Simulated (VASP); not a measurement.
# CdSe (F-43m) in VASP: settings compared

Aim: see how the results for CdSe move with the level of theory and the settings. Levels: r2SCAN, HSE06. Tasks: single point.

All numbers are computed with VASP 6.6.1; they aren't measurements. Logs are shortened: lines on timing, memory, paths and dates and some standing lists are left out, and cuts for length are marked.

### Step 1. The cell of the first run

It takes space group F-43m (No. 216, cubic). The conventional cell has a = 5.890 Å, b = 5.890 Å, c = 5.890 Å, α = 90.00°, β = 90.00°, γ = 90.00°. Cd (site symmetry -43m) has 4 Se at 2.55 Å within 3.4 Å. Within 3.4 Å of Se (site symmetry -43m) lie 4 Cd at 2.55 Å.

### Step 2. Single point, r2SCAN, non-collinear spin, zero start, spin-orbit coupling (strain -4.0%)

Input file POSCAR:

```
CdSe
1.0
    0.0000000000      2.9450697268      2.9450697268
    2.9450697268      0.0000000000      2.9450697268
    2.9450697268      2.9450697268      0.0000000000
Cd Se
1 1
Direct
    0.0000000000      0.0000000000      0.0000000000
    0.2500000000      0.2500000000      0.2500000000
```

Input file INCAR.step1:

```
SYSTEM = CdSe
PREC = Accurate ; ENCUT = 520
ISMEAR = -1 ; SIGMA = 0.02
LREAL = .False. ; LASPH = .True.
NELM = 150 ; LNONCOLLINEAR = .True.
MAGMOM = 0 0 0 0 0 0 ; LSORBIT = .True.
GGA_COMPAT = .False. ; NBANDS = 30
GGA = PE ; ALGO = Normal
EDIFF = 1E-4 ; LWAVE = .True.
LCHARG = .False.
```

Input file INCAR.step2:

```
SYSTEM = CdSe
PREC = Accurate ; ENCUT = 520
EDIFF = 1E-7 ; ISMEAR = -1
SIGMA = 0.02 ; LREAL = .False.
LASPH = .True. ; NELM = 150
ALGO = Normal ; ISIF = 2
LWAVE = .False. ; LCHARG = .False.
LNONCOLLINEAR = .True. ; MAGMOM = 0 0 0 0 0 0
LORBIT = 11 ; LSORBIT = .True.
GGA_COMPAT = .False. ; LORBMOM = .True.
METAGGA = R2SCAN ; LMIXTAU = .True.
NBANDS = 30 ; ISTART = 1
```

Input file KPOINTS:

```
Automatic mesh
0
Gamma
  8 8 8
  0 0 0
```

Potentials or basis: VASP PAW PBE potentials, release 64 (Cd, Se).

The run is started by

```bash
$ cat potpaw_PBE.64/Cd/POTCAR potpaw_PBE.64/Se/POTCAR > POTCAR
$ cp INCAR.step1 INCAR
$ mpirun -np 1 vasp_ncl > vasp.out
$ cp INCAR.step2 INCAR
$ mpirun -np 1 vasp_ncl > vasp.out
```

OUTCAR:

```text
SYSTEM = CdSe
   PREC = Accurate
   ENCUT = 520
   EDIFF = 1E-7
   ISMEAR = -1
   LREAL = .False.
   LASPH = .True.
   NELM = 150
   ISIF = 2
   LNONCOLLINEAR = .True.
   LORBIT = 11
   LSORBIT = .True.
   METAGGA = R2SCAN
   ISTART = 1

 ion  position               nearest neighbor table
   1  0.000  0.000  0.000-   2 2.55   2 2.55   2 2.55   2 2.55
   2  0.250  0.250  0.250-   1 2.55   1 2.55   1 2.55   1 2.55

  LATTYP: Found a face centered cubic cell.
 ALAT       =     5.8901394536

  Lattice vectors:

 A1 = (   0.0000000000,   2.9450697268,   2.9450697268)
 A2 = (   2.9450697268,   0.0000000000,   2.9450697268)
 A3 = (   2.9450697268,   2.9450697268,   0.0000000000)

Analysis of symmetry for initial positions (statically):
=====================================================================
 Subroutine PRICEL returns:
 Original cell was already a primitive cell.

 Routine SETGRP: Setting up the symmetry group for a
 face centered cubic supercell.

 Subroutine GETGRP returns: Found 24 space group operations
 (whereof 24 operations were pure point group operations)
 out of a pool of 48 trial point group operations.

The static configuration has the point symmetry T_d .

Analysis of symmetry for dynamics (positions and initial velocities):
=====================================================================
 Subroutine PRICEL returns:
 Original cell was already a primitive cell.

 Routine SETGRP: Setting up the symmetry group for a
 face centered cubic supercell.

 Subroutine GETGRP returns: Found 24 space group operations
 (whereof 24 operations were pure point group operations)
 out of a pool of 48 trial point group operations.

The dynamic configuration has the point symmetry T_d .

Analysis of structural, dynamic, and magnetic symmetry:
=====================================================================
 Subroutine PRICEL returns:
 Original cell was already a primitive cell.

 Routine SETGRP: Setting up the symmetry group for a
 face centered cubic supercell.

 Subroutine GETGRP returns: Found 24 space group operations
 (whereof 24 operations were pure point group operations)
 out of a pool of 48 trial point group operations.

The overall configuration has the point symmetry T_d .

 Subroutine INISYM returns: Found 24 space group operations
 (whereof 24 operations are pure point group operations),
 and found     1 'primitive' translations

----------------------------------------------------------------------------------------

                                     Primitive cell

  volume of cell :      51.0877

  direct lattice vectors                    reciprocal lattice vectors
[... 964 lines left out ...]
    total drift:                                0.000000      0.000000      0.000000

  FREE ENERGIE OF THE ION-ELECTRON SYSTEM (eV)
  ---------------------------------------------------
  free  energy   TOTEN  =       -35.7970577010 eV

  energy  without entropy=      -35.7970577010  energy(sigma->0) =      -35.79705770

 orbital moment (x)

 # of ion     p       d       tot
 ----------------------------------------
  1        -0.000   0.000   0.000
  2         0.000   0.000   0.000
 ----------------------------------------
            0.000   0.000   0.000

 orbital moment (y)

 # of ion     p       d       tot
 ----------------------------------------
  1        -0.000   0.000   0.000
  2         0.000   0.000   0.000
 ----------------------------------------
           -0.000   0.000   0.000

 orbital moment (z)

 # of ion     p       d       tot
 ----------------------------------------
  1         0.000  -0.000  -0.000
  2         0.000   0.000   0.000
 ----------------------------------------
            0.000  -0.000  -0.000

 Spin-Orbit-Coupling matrix elements

 Ion:    1  E_soc:     -0.0581656
 l=   1
     0.0000000    -0.0028349    -0.0028349
    -0.0028349     0.0000000    -0.0028349
    -0.0028349    -0.0028349     0.0000000
 l=   2
     0.0000000    -0.0014089     0.0000000    -0.0014089    -0.0054504
    -0.0014089     0.0000000    -0.0040878    -0.0014089    -0.0013626
     0.0000000    -0.0040878     0.0000000    -0.0040878     0.0000000
    -0.0014089    -0.0014089    -0.0040878     0.0000000    -0.0013626
    -0.0054504    -0.0013626     0.0000000    -0.0013626     0.0000000
 l=   3
     0.0000000     0.0000000     0.0000000     0.0000000     0.0000000     0.0000000     0.0000000
     0.0000000     0.0000000     0.0000000     0.0000000     0.0000000     0.0000000     0.0000000
     0.0000000     0.0000000     0.0000000     0.0000000     0.0000000     0.0000000     0.0000000
     0.0000000     0.0000000     0.0000000     0.0000000     0.0000000     0.0000000     0.0000000
     0.0000000     0.0000000     0.0000000     0.0000000     0.0000000     0.0000000     0.0000000
     0.0000000     0.0000000     0.0000000     0.0000000     0.0000000     0.0000000     0.0000000
     0.0000000     0.0000000     0.0000000     0.0000000     0.0000000     0.0000000     0.0000000

 Ion:    2  E_soc:     -0.0364214
 l=   1
     0.0000000    -0.0060606    -0.0060606
    -0.0060606     0.0000000    -0.0060606
    -0.0060606    -0.0060606     0.0000000
 l=   2
     0.0000000    -0.0000042     0.0000000    -0.0000042    -0.0000054
    -0.0000042     0.0000000    -0.0000040    -0.0000042    -0.0000013
     0.0000000    -0.0000040     0.0000000    -0.0000040     0.0000000
    -0.0000042    -0.0000042    -0.0000040     0.0000000    -0.0000013
    -0.0000054    -0.0000013     0.0000000    -0.0000013     0.0000000
 l=   3
     0.0000000     0.0000000     0.0000000     0.0000000     0.0000000     0.0000000     0.0000000
     0.0000000     0.0000000     0.0000000     0.0000000     0.0000000     0.0000000     0.0000000
     0.0000000     0.0000000     0.0000000     0.0000000     0.0000000     0.0000000     0.0000000
     0.0000000     0.0000000     0.0000000     0.0000000     0.0000000     0.0000000     0.0000000
     0.0000000     0.0000000     0.0000000     0.0000000     0.0000000     0.0000000     0.0000000
     0.0000000     0.0000000     0.0000000     0.0000000     0.0000000     0.0000000     0.0000000
     0.0000000     0.0000000     0.0000000     0.0000000     0.0000000     0.0000000     0.0000000

 total charge

# of ion       s       p       d       tot
------------------------------------------
    1        0.445   0.369   9.574  10.388
    2        1.436   2.507   0.030   3.973
--------------------------------------------------
tot          1.881   2.876   9.604  14.360

 magnetization (x)

# of ion       s       p       d       tot
------------------------------------------
    1       -0.000   0.000  -0.000  -0.000
    2        0.000   0.000  -0.000   0.000
--------------------------------------------------
tot         -0.000   0.000  -0.000  -0.000

 magnetization (y)

# of ion       s       p       d       tot
------------------------------------------
    1        0.000   0.000   0.000   0.000
    2       -0.000   0.000   0.000  -0.000
--------------------------------------------------
tot         -0.000   0.000   0.000  -0.000

 magnetization (z)

# of ion       s       p       d       tot
------------------------------------------
    1       -0.000  -0.000  -0.000  -0.000
    2       -0.000  -0.000   0.000  -0.000
--------------------------------------------------
tot         -0.000  -0.000  -0.000  -0.000
```

OSZICAR.step1:

```text
N       E                     dE             d eps       ncg     rms          rms(c)
DAV:   1     0.124622108255E+03    0.12462E+03   -0.87063E+03  2612   0.110E+03
DAV:   2     0.544196828677E+00   -0.12408E+03   -0.11828E+03  2852   0.286E+02
DAV:   3    -0.563796727087E+01   -0.61822E+01   -0.61445E+01  3074   0.650E+01
DAV:   4    -0.567912127813E+01   -0.41154E-01   -0.41141E-01  2844   0.515E+00
DAV:   5    -0.567935038363E+01   -0.22911E-03   -0.22910E-03  3006   0.350E-01    0.790E+00
DAV:   6    -0.533125694074E+01    0.34809E+00   -0.45816E-01  3264   0.102E+01    0.597E+00
DAV:   7    -0.531027074427E+01    0.20986E-01   -0.23221E-01  2766   0.336E+00    0.238E+00
DAV:   8    -0.531047142084E+01   -0.20068E-03   -0.23861E-02  2826   0.209E+00    0.594E-01
DAV:   9    -0.531038702858E+01    0.84392E-04   -0.11925E-03  2916   0.485E-01    0.222E-01
DAV:  10    -0.531051293963E+01   -0.12591E-03   -0.55842E-04  2838   0.310E-01    0.395E-02
DAV:  11    -0.531056893070E+01   -0.55991E-04   -0.17858E-04  2650   0.211E-01
   1 F= -.53105689E+01 E0= -.53105689E+01  d E =-.133622E-09  mag=     0.0000    -0.0000    -0.0000
```

Run time: 13 min. Hardware: 1 thread of Intel Xeon Platinum 8259CL at 2.50GHz (Skylake/Cascade Lake), shared host; peak memory 0.42 GiB.

What came out:

```yaml
Free_energy: -35.7971 eV
Pressure: 8.7 GPa
Net_moment: 0.00 μB per cell
Valence_electrons_inside_the_program's_atomic_spheres: Cd 10.39; Se 3.97
```

Moments on the atoms (μB; x, y, z):
```
Cd  0.00 0.00 0.00
Se  0.00 0.00 0.00
```

Caveat: the cell differs from its parent crystal (strain -4.0%); the cell stands under pressure; the structure was generated, so it needn't be the stable form of CdSe; the PAW data sets were made with another functional, which shifts forces and pressure a little.

### Step 3. Single point, r2SCAN, non-collinear spin, zero start, spin-orbit coupling (strain -3.0%)

Input file POSCAR:

```
CdSe
1.0
    0.0000000000      2.9757475364      2.9757475364
    2.9757475364      0.0000000000      2.9757475364
    2.9757475364      2.9757475364      0.0000000000
Cd Se
1 1
Direct
    0.0000000000      0.0000000000      0.0000000000
    0.2500000000      0.2500000000      0.2500000000
```

Input file INCAR.step1:

```
PREC = Accurate
ENCUT = 520
ISMEAR = -1
SIGMA = 0.02
LREAL = False
LASPH = True
NELM = 150
LNONCOLLINEAR = True
MAGMOM = 0 0 0 0 0 0
LSORBIT = True
GGA_COMPAT = False
NBANDS = 30
GGA = PE
ALGO = Normal
EDIFF = 1E-4
LWAVE = True
LCHARG = False
```

Input file INCAR.step2:

```
PREC = Accurate
ENCUT = 520
EDIFF = 1E-6
ISMEAR = -1
SIGMA = 0.02
LREAL = False
LASPH = True
NELM = 150
ALGO = Normal
ISIF = 2
LWAVE = False
LCHARG = False
LNONCOLLINEAR = True
MAGMOM = 0 0 0 0 0 0
LORBIT = 11
LSORBIT = True
GGA_COMPAT = False
LORBMOM = True
METAGGA = R2SCAN
LMIXTAU = True
NBANDS = 30
ISTART = 1
```

Input file KPOINTS:

```
regular mesh
0
Gamma
  8 8 8
```

Potentials or basis: VASP PAW PBE potentials, release 64 (Cd, Se).

The run is started by

```bash
$ cat potpaw_PBE.64/Cd/POTCAR potpaw_PBE.64/Se/POTCAR > POTCAR
$ cp INCAR.step1 INCAR
$ mpirun -np 1 vasp_ncl > vasp.out
$ cp INCAR.step2 INCAR
$ mpirun -np 1 vasp_ncl > vasp.out
```

Wall time 8.1 min (1 thread of Intel Xeon Platinum 8259CL at 2.50GHz (Skylake/Cascade Lake), shared host); peak memory 0.42 GiB.

It converged, with:

| Quantity | Value |
| --- | --- |
| Free energy | -35.8710 eV |
| Pressure | 6.1 GPa |
| Net moment | 0.00 μB per cell |
| Valence electrons inside the program's atomic spheres | Cd 10.36; Se 3.95 |

Moments on the atoms (μB; x, y, z):
```
Cd  0.00 0.00 0.00
Se  0.00 0.00 0.00
```

Caveat: the cell differs from its parent crystal (strain -3.0%); the cell stands under pressure; the structure was generated, so it needn't be the stable form of CdSe; the PAW data sets were made with another functional, which shifts forces and pressure a little.

### Step 4. Single point, r2SCAN, non-collinear spin, zero start, spin-orbit coupling (strain -2.0%)

Input file POSCAR:

```
CdSe
1.0
    0.0000000000      3.0064253461      3.0064253461
    3.0064253461      0.0000000000      3.0064253461
    3.0064253461      3.0064253461      0.0000000000
Cd Se
1 1
Direct
    0.0000000000      0.0000000000      0.0000000000
    0.2500000000      0.2500000000      0.2500000000
```

Input file INCAR.step1:

```
SYSTEM = CdSe
ALGO = Normal
EDIFF = 1E-4
ENCUT = 520
GGA = PE
GGA_COMPAT = .False.
ISMEAR = -1
LASPH = .True.
LCHARG = .False.
LNONCOLLINEAR = .True.
LREAL = .False.
LSORBIT = .True.
LWAVE = .True.
MAGMOM = 0 0 0 0 0 0
NBANDS = 30
NELM = 150
PREC = Accurate
SIGMA = 0.02
```

Input file INCAR.step2:

```
SYSTEM = CdSe
ALGO = Normal
EDIFF = 1E-7
ENCUT = 520
GGA_COMPAT = .False.
ISIF = 2
ISMEAR = -1
ISTART = 1
LASPH = .True.
LCHARG = .True.
LMIXTAU = .True.
LNONCOLLINEAR = .True.
LORBIT = 11
LORBMOM = .True.
LREAL = .False.
LSORBIT = .True.
LVHAR = .True.
LWAVE = .False.
MAGMOM = 0 0 0 0 0 0
METAGGA = R2SCAN
NBANDS = 30
NELM = 150
PREC = Accurate
SIGMA = 0.02
```

Input file KPOINTS:

```
k-points
0
Gamma
  8 8 8
  0 0 0
```

The run is started by

```bash
$ cat potpaw_PBE.64/Cd/POTCAR potpaw_PBE.64/Se/POTCAR > POTCAR
$ cp INCAR.step1 INCAR
$ mpirun -np 1 vasp_ncl > vasp.out
$ cp INCAR.step2 INCAR
$ mpirun -np 1 vasp_ncl > vasp.out
```

It took 9 min on 1 thread of Intel Xeon Platinum 8259CL at 2.50GHz (Skylake/Cascade Lake), shared host; peak memory 0.42 GiB.

Results (log left out):

```yaml
Free_energy: -35.9215 eV
Pressure: 3.8 GPa
Net_moment: 0.00 μB per cell
Valence_electrons_inside_the_program's_atomic_spheres: Cd 10.33; Se 3.93
```

Moments on the atoms (μB; x, y, z):
```
Cd  0.00 0.00 0.00
Se  0.00 0.00 0.00
```

Caveat: the cell differs from its parent crystal (strain -2.0%); the cell stands under pressure; the structure was generated, so it needn't be the stable form of CdSe; the PAW data sets were made with another functional, which shifts forces and pressure a little.

(Part 1 of 2 ends here.)
